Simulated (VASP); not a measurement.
Write the native input for VASP 6.6.1 that does the following.

```
Task                   : single point
Functional             : PBEsol
Potentials or basis    : VASP PAW PBE potentials, release 64 (Hg, Te)
Cutoff                 : 500 eV
k mesh                 : 6 × 6 × 6
Occupations            : gaussian, width 0.1 eV
Spin                   : no spin polarisation
Dipole correction      : no
Further INCAR settings : ALGO = Normal; EDIFF = 1e-06; NBANDS = 16
```

The structure of HgTe lies in POSCAR:

```
HgTe
1.0
    0.0000000000      2.9192664361      2.9192664361
    2.9192664361      0.0000000000      2.9192664361
    2.9192664361      2.9192664361      0.0000000000
Hg Te
1 1
Direct
    0.0000000000      0.0000000000      0.0000000000
    0.5000000000      0.5000000000      0.5000000000
```

This cell differs from its parent crystal: Mg replaced by Hg, lengths x 0.981, strained.

The input as run:

INCAR

```
PREC = Accurate ; ENCUT = 500
EDIFF = 1E-6 ; ISMEAR = 0
SIGMA = 0.1 ; LREAL = F
LASPH = T ; NELM = 120
ALGO = Normal ; ISIF = 2
LWAVE = F ; LCHARG = F
GGA = PS ; NBANDS = 16
GGA_COMPAT = F
```

KPOINTS

```
Automatic mesh
0
Gamma
  6 6 6
```

Potentials or basis: VASP PAW PBE potentials, release 64 (Hg, Te).

Command:

```console
$ cat potpaw_PBE.64/Hg/POTCAR potpaw_PBE.64/Te/POTCAR > POTCAR
$ mpirun -np 1 vasp_std > vasp.out
```

It gave:

The pressure is 6.6 GPa and the band gap on the k mesh is zero (bands 9 and 10 overlap by 3.28 eV).

Caveat: the cell differs from its parent crystal (Mg replaced by Hg, lengths x 0.981, strained); the cell stands under pressure; the PAW data sets were made with another functional, which shifts forces and pressure a little; spin-orbit coupling is left out, which moves the levels of the heavy elements.

Run time: 9.4 s on 1 thread of AMD EPYC 7R43 64-Core Processor (Zen 3) (shared host), peak memory 0.14 GiB.
